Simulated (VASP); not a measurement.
Set up this calculation in VASP 6.6.1, as the native input.

| Quantity | Value |
| --- | --- |
| Task | single point |
| Functional | PBE |
| Potentials or basis | VASP PAW PBE potentials, release 64 (Mn_sv, O) |
| Cutoff | 700 eV |
| k mesh | 10 × 10 × 6 |
| Occupations | gaussian, width 0.05 eV |
| Spin | collinear spin |
| Starting moments | [3.15, -0.15, -0.15] μB |
| Hubbard terms | Mn d U = 3.9 eV |
| Dipole correction | no |
| Further INCAR settings | ALGO = Normal; EDIFF = 1e-06; NBANDS = 24 |

The structure of MnO2 lies in POSCAR:

```
MnO2
1.0
    2.9206562097      0.0000000000      0.0000000000
   -1.4603281048      2.5293624733      0.0000000000
    0.0000000000      0.0000000000      4.8834268908
Mn O
1 2
Direct
    0.0000000000      0.0000000000      0.0000000000
    0.3333333333      0.6666666667      0.1947937262
    0.6666666667      0.3333333333      0.8052062738
```

The input as run:

INCAR

```
SYSTEM = MnO2
ALGO = Normal ; EDIFF = 1E-6
ENCUT = 700 ; GGA = PE
GGA_COMPAT = .FALSE. ; ISIF = 2
ISMEAR = 0 ; ISPIN = 2
LASPH = .TRUE. ; LCHARG = .TRUE.
LDAU = .TRUE. ; LDAUJ = 0 0
LDAUL = 2 -1 ; LDAUPRINT = 1
LDAUTYPE = 2 ; LDAUU = 3.9 0
LELF = .TRUE. ; LMAXMIX = 4
LORBIT = 11 ; LREAL = .FALSE.
LVHAR = .TRUE. ; LWAVE = .FALSE.
MAGMOM = 3.15 -0.15 -0.15 ; NBANDS = 24
NELM = 200 ; PREC = Accurate
SIGMA = 0.05
```

KPOINTS

```
k-points
0
G
  10 10 6
  0 0 0
```

Potentials or basis: VASP PAW PBE potentials, release 64 (Mn_sv, O).

Launch:

```sh
$ cat potpaw_PBE.64/Mn_sv/POTCAR potpaw_PBE.64/O/POTCAR > POTCAR
$ mpirun -np 1 vasp_std > vasp.out
```

Results of the run:

```
Pressure                                              : -1.5 GPa
Largest force                                         : 0.086 eV/Å
Band gap on the k mesh                                : 1.82 eV (least direct gap 2.00 eV)
Net moment                                            : 3.00 μB per cell
Site moments                                          : Mn +3.11; O -0.10 μB
Valence electrons inside the program's atomic spheres : Mn 12.70; O 4.99
```

Caveat: a cell with one magnetic atom can't hold antiferromagnetic order, which such compounds often take.

Run time: 3.3 min on 1 thread of Intel(R) Xeon(R) Platinum 8259CL CPU @ 2.50GHz (Skylake/Cascade Lake), on a shared host, peak memory 0.29 GiB.
